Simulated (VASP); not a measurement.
# SrTiC2 (P6/mmm) in VASP: further runs, part 2 of 2

VASP 6.6.1. The steps go on from the part before.

### Step 3. Single point, PBE, collinear spin

This run uses another cell than the first one, of 18.95 Å³/atom.

INCAR reads:

```
SYSTEM = SrTiC2
  ALGO = Normal
  EDIFF = 1E-6
  ENCUT = 600
  GGA = PE
  GGA_COMPAT = .False.
  ISIF = 2
  ISMEAR = 0
  ISPIN = 2
  LASPH = .True.
  LCHARG = .False.
  LMAXMIX = 4
  LORBIT = 11
  LREAL = .False.
  LWAVE = .False.
  MAGMOM = 0 1 0 0
  NBANDS = 27
  NELM = 200
  PREC = Accurate
  SIGMA = 0.1
```

KPOINTS reads:

```
k-points
0
Gamma
  6 6 4
  0 0 0
```

POSCAR reads:

```
SrTiC2
1.0
    3.7905335068      0.0000000000      0.0000000000
   -1.8952667534      3.2826983108      0.0000000000
    0.0000000000      0.0000000000      6.0916034692
Sr Ti C
1 1 2
Direct
    0.0000000000      0.0000000000      0.5000000000
    0.0000000000      0.0000000000      0.0000000000
    0.3333333333      0.6666666667      0.0000000000
    0.6666666667      0.3333333333      0.0000000000
```

Potentials or basis: VASP PAW PBE potentials, release 64 (Sr_sv, Ti_sv, C).

Command:

```
$ cat potpaw_PBE.64/Sr_sv/POTCAR potpaw_PBE.64/Ti_sv/POTCAR potpaw_PBE.64/C/POTCAR > POTCAR
$ mpirun -np 1 vasp_std > vasp.out
```

OUTCAR:

```text
SYSTEM = SrTiC2
   EDIFF = 1E-6
   ENCUT = 600
   GGA = PE
   ISIF = 2
   ISMEAR = 0
   ISPIN = 2
   LASPH = .True.
   LORBIT = 11
   LREAL = .False.
   NELM = 200
   PREC = Accurate

 ion  position               nearest neighbor table
   1  0.000  0.000  0.500-   2 3.05   2 3.05
   2  0.000  0.000  0.000-   3 2.19   4 2.19   4 2.19   3 2.19   4 2.19   3 2.19   1 3.05   1 3.05

   3  0.333  0.667  0.000-   2 2.19   2 2.19   2 2.19
   4  0.667  0.333  0.000-   2 2.19   2 2.19   2 2.19

  LATTYP: Found a hexagonal cell.
 ALAT       =     3.7905335068
 C/A-ratio  =     1.6070570167

  Lattice vectors:

 A1 = (   3.7905335068,   0.0000000000,   0.0000000000)
 A2 = (  -1.8952667534,   3.2826983108,   0.0000000000)
 A3 = (   0.0000000000,   0.0000000000,   6.0916034692)

Analysis of symmetry for initial positions (statically):
=====================================================================
 Subroutine PRICEL returns:
 Original cell was already a primitive cell.

 Routine SETGRP: Setting up the symmetry group for a
 hexagonal supercell.

 Subroutine GETGRP returns: Found 24 space group operations
 (whereof 24 operations were pure point group operations)
 out of a pool of 24 trial point group operations.

The static configuration has the point symmetry D_6h.

Analysis of symmetry for dynamics (positions and initial velocities):
=====================================================================
 Subroutine PRICEL returns:
 Original cell was already a primitive cell.

 Routine SETGRP: Setting up the symmetry group for a
 hexagonal supercell.

 Subroutine GETGRP returns: Found 24 space group operations
 (whereof 24 operations were pure point group operations)
 out of a pool of 24 trial point group operations.

The dynamic configuration has the point symmetry D_6h.

Analysis of structural, dynamic, and magnetic symmetry:
=====================================================================
 Subroutine PRICEL returns:
 Original cell was already a primitive cell.

 Routine SETGRP: Setting up the symmetry group for a
 hexagonal supercell.

 Subroutine GETGRP returns: Found 24 space group operations
 (whereof 24 operations were pure point group operations)
 out of a pool of 24 trial point group operations.

The overall configuration has the point symmetry D_6h.

 Subroutine INISYM returns: Found 24 space group operations
 (whereof 24 operations are pure point group operations),
 and found     1 'primitive' translations

----------------------------------------------------------------------------------------

                                     Primitive cell

  volume of cell :      75.7989

  direct lattice vectors                    reciprocal lattice vectors
     3.790533507  0.000000000  0.000000000     0.263815106  0.152313723  0.000000000
    -1.895266753  3.282698311  0.000000000     0.000000000  0.304627445  0.000000000
     0.000000000  0.000000000  6.091603469     0.000000000  0.000000000  0.164160390

  length of vectors
     3.790533507  3.790533507  6.091603469     0.304627445  0.304627445  0.164160390

[... 75 lines left out ...]
   LNONCOLLINEAR =      F non collinear calculations
   LSORBIT =      F    spin-orbit coupling
   LASPH  =      T    aspherical Exc in radial PAW
   ENCUT  =  600.0 eV  44.10 Ry    6.64 a.u.   7.57  7.57 12.17*2*pi/ulx,y,z
   NELM   =    200;   NELMIN=  2; NELMDL= -5     # of ELM steps
   EDIFF  = 0.1E-05   stopping-criterion for ELM
   LREAL  =      F    real-space projection
   EDIFFG = 0.1E-04   stopping-criterion for IOM
   NSW    =      0    number of steps for IOM
   IBRION =     -1    ionic relax: 0-MD 1-quasi-New 2-CG
   NFREE  =      0    steps in history (QN), initial steepest desc. (CG)
   ISIF   =      2    stress and relaxation
   ISYM   =      2    0-nonsym 1-usesym 2-fastsym
   POTIM  = 0.5000    time-step for ionic-motion
   TEBEG  =    0.0;   TEEND  =   0.0 temperature during run
   PSTRESS=    0.0 pullay stress
   NELECT =      30.0000    total number of electrons
   NUPDOWN=      -1.0000    fix difference up-down
   EMIN   =  10.00;   EMAX   =-10.00  energy-range for DOS
   EFERMI =   0.00;   METHOD = LEGACY
   ISMEAR =     0;   SIGMA  =   0.10  broadening in eV -4-tet -1-fermi 0-gaus
   EFERMI_NEDOS =   21; number of points for ismear=-14 and -15
   IALGO  =     38    algorithm
   IMIX   =      4    mixing-type and parameters
     AMIX     =   0.40;   BMIX     =  1.00
     AMIX_MAG =   1.60;   BMIX_MAG =  1.00
  volume/ion in A,a.u.               =      18.95       127.88
  Fermi-wavevector in a.u.,A,eV,Ry     =   1.201972  2.271397 19.656829  1.444736
  Thomas-Fermi vector in A             =   2.337766
   LORBIT       =     11    0 simple, 1 ext, 2 COOP (PROOUT), +10 PAW based schemes
   GGA     = PE    functional components
   LHFCALC =     F    Hartree Fock is set to
   AEXX    =    0.0000 exact exchange contribution
   IVDW    =     0    specifies the selected vdW correction
   LEPSILON=     F    determine dielectric tensor
   LRPA    =     F    only Hartree local field effects (RPA)
 spin polarized calculation
 Gauss-broadening in eV      SIGMA  =   0.10
  energy-cutoff  :      600.00
  volume of cell :       75.80
 maximum number of plane-waves:      2546
   NGX = 15   NGY = 15   NGZ = 25

 number of electron      30.0000000 magnetization       0.8885494

 Free energy of the ion-electron system (eV)
  ---------------------------------------------------
  ext. energy  EPLUGINS =         0.00000000
  ---------------------------------------------------
  free energy    TOTEN  =       -21.64498855 eV

  energy without entropy =      -21.62692210  energy(sigma->0) =      -21.63595532

 E-fermi :   4.4817     XC(G=0):  -9.6328

 val. band max:        4.4813822084   @ k =   0.0000   0.0000   0.0000
 cond. band min:       4.4846909129   @ k =   0.1667   0.1667   0.0000
 fundamental gap:      0.0033087045
 Fermi energy:         4.4816993140

 spin component 1

 k-point     1 :       0.0000    0.0000    0.0000
  band No.  band energies     occupation
      1     -52.3290      1.00000
      2     -32.0323      1.00000
      3     -28.9016      1.00000
      4     -28.5007      1.00000
      5     -28.5007      1.00000
      6     -14.1237      1.00000
[... 619 lines left out ...]
     26       9.7580      0.00000
     27       9.9655      0.00000
 Fermi energy:         4.4816993140

 spin component 2

 k-point     1 :       0.0000    0.0000    0.0000
  band No.  band energies     occupation
      1     -51.8754      1.00000
      2     -31.9864      1.00000
      3     -28.3677      1.00000
      4     -28.0793      1.00000
      5     -28.0793      1.00000
      6     -13.9973      1.00000
[... 619 lines left out ...]
     26       9.9032      0.00000
     27      10.0277      0.00000

------------------------ aborting loop because EDIFF is reached ----------------------------------------

  FORCE on cell =-STRESS in cart. coord.  units (eV):
  Direction    XX          YY          ZZ          XY          YZ          ZX
  --------------------------------------------------------------------------------------
  -------------------------------------------------------------------------------------
  Total       -0.0878842     -0.0878842      0.2042330      0.0000000      0.0000000      0.0000000
  in kB       -1.8576266     -1.8576266      4.3169165      0.0000000      0.0000000      0.0000000
  external PRESSURE =       0.2005544 kB  Pullay stress =       0.0000000 kB

 VOLUME and BASIS-vectors are now :
 -----------------------------------------------------------------------------
  energy-cutoff  :      600.00
  volume of cell :       75.80
      direct lattice vectors                 reciprocal lattice vectors
     3.790533507  0.000000000  0.000000000     0.263815106  0.152313723  0.000000000
    -1.895266753  3.282698311  0.000000000     0.000000000  0.304627445  0.000000000
     0.000000000  0.000000000  6.091603469     0.000000000  0.000000000  0.164160390

 POSITION                                       TOTAL-FORCE (eV/Angst)
 -----------------------------------------------------------------------------------
      0.00000      0.00000      3.04580         0.000000      0.000000      0.000000
      0.00000      0.00000      0.00000         0.000000      0.000000      0.000000
     -0.00000      2.18847      0.00000         0.000000      0.000000      0.000000
      1.89527      1.09423      0.00000        -0.000000      0.000000     -0.000000
 -----------------------------------------------------------------------------------
    total drift:                                0.000000      0.000000      0.000000

  FREE ENERGIE OF THE ION-ELECTRON SYSTEM (eV)
  ---------------------------------------------------
  free  energy   TOTEN  =       -21.6449885471 eV

  energy  without entropy=      -21.6269221025  energy(sigma->0) =      -21.63595532

 total charge

# of ion       s       p       d       tot
------------------------------------------
    1        2.075   5.690   0.243   8.009
    2        2.222   6.149   2.038  10.408
    3        0.965   1.227   0.000   2.192
    4        0.965   1.227   0.000   2.192
--------------------------------------------------
tot          6.228  14.293   2.281  22.802

 magnetization (x)

# of ion       s       p       d       tot
------------------------------------------
    1        0.002   0.008   0.067   0.077
    2        0.022   0.012   0.478   0.512
    3       -0.000   0.028   0.000   0.028
    4       -0.000   0.028   0.000   0.028
--------------------------------------------------
tot          0.025   0.077   0.545   0.646
```

OSZICAR:

```text
N       E                     dE             d eps       ncg     rms          rms(c)
DAV:   1     0.264589698748E+03    0.26459E+03   -0.14773E+04  2268   0.120E+03
DAV:   2     0.627485049003E+00   -0.26396E+03   -0.24688E+03  2408   0.326E+02
DAV:   3    -0.263088039173E+02   -0.26936E+02   -0.25744E+02  3627   0.915E+01
DAV:   4    -0.274623524918E+02   -0.11535E+01   -0.11377E+01  3006   0.168E+01
DAV:   5    -0.274921417452E+02   -0.29789E-01   -0.29748E-01  3299   0.242E+00    0.180E+01
DAV:   6    -0.249316372289E+02    0.25605E+01   -0.41777E+01  3004   0.363E+01    0.191E+01
DAV:   7    -0.220790562180E+02    0.28526E+01   -0.18938E+01  2917   0.281E+01    0.105E+01
DAV:   8    -0.217078503460E+02    0.37121E+00   -0.14592E+00  2788   0.646E+00    0.541E+00
DAV:   9    -0.216565691654E+02    0.51281E-01   -0.59626E-01  3173   0.500E+00    0.361E+00
DAV:  10    -0.216474780951E+02    0.90911E-02   -0.10371E-01  2849   0.152E+00    0.165E+00
DAV:  11    -0.216381686248E+02    0.93095E-02   -0.27798E-02  2942   0.119E+00    0.953E-01
DAV:  12    -0.216439428503E+02   -0.57742E-02   -0.13240E-02  2880   0.693E-01    0.534E-01
DAV:  13    -0.216453145881E+02   -0.13717E-02   -0.52148E-03  2521   0.376E-01    0.333E-01
DAV:  14    -0.216450557734E+02    0.25881E-03   -0.70779E-04  2978   0.148E-01    0.206E-01
DAV:  15    -0.216449716373E+02    0.84136E-04   -0.53424E-04  2997   0.156E-01    0.103E-01
DAV:  16    -0.216449884751E+02   -0.16838E-04   -0.24025E-04  2902   0.850E-02    0.388E-02
DAV:  17    -0.216449888532E+02   -0.37811E-06   -0.16797E-05  2939   0.226E-02    0.189E-02
DAV:  18    -0.216449885471E+02    0.30602E-06   -0.27563E-06  2657   0.848E-03
   1 F= -.21644989E+02 E0= -.21635955E+02  d E =-.180664E-01  mag=     0.8898
```

Wall time 2.3 min (1 thread of Intel Xeon 8481C, shared host); peak memory 0.29 GiB.

What came out:

```yaml
Free_energy: -21.6450 eV
Pressure: 0.0 GPa
Net_moment: 0.89 μB per cell
Site_moments: Sr +0.08; Ti +0.51; C +0.03 μB
Valence_electrons_inside_the_program's_atomic_spheres: Sr 8.01; Ti 10.41; C 2.19
```

Levels at points of the mesh, in eV from the Fermi level:
Spin up:
```tsv
k point	band 13	band 14	band 15	band 16	band 17	band 18
(0.00, 0.00, 0.00)	-3.65	-2.70	-0.73	0.93	0.93	2.26
(0.50, 0.00, 0.00)	-2.12	-1.16	-0.40	-0.27	0.03	0.52
(0.00, 0.00, 0.50)	-4.62	-0.82	-0.28	1.18	1.18	2.06
(0.50, 0.00, 0.50)	-2.05	-1.54	-0.27	0.38	0.86	0.98
```
Spin down:
| k point | band 11 | band 12 | band 13 | band 14 | band 15 | band 16 | band 17 | band 18 |
| --- | --- | --- | --- | --- | --- | --- | --- | --- |
| (0.00, 0.00, 0.00) | -4.63 | -4.63 | -3.58 | -2.52 | 0.00 | 1.26 | 1.26 | 2.34 |
| (0.50, 0.00, 0.00) | -3.41 | -3.31 | -1.89 | -0.51 | -0.35 | 0.05 | 0.36 | 0.82 |
| (0.00, 0.00, 0.50) | -4.62 | -4.62 | -4.54 | -0.77 | 0.53 | 1.52 | 1.52 | 2.24 |
| (0.50, 0.00, 0.50) | -3.34 | -3.13 | -1.83 | -1.47 | 0.05 | 1.11 | 1.18 | 1.37 |

Caveat: a moment this small can come from the mesh or the smearing.
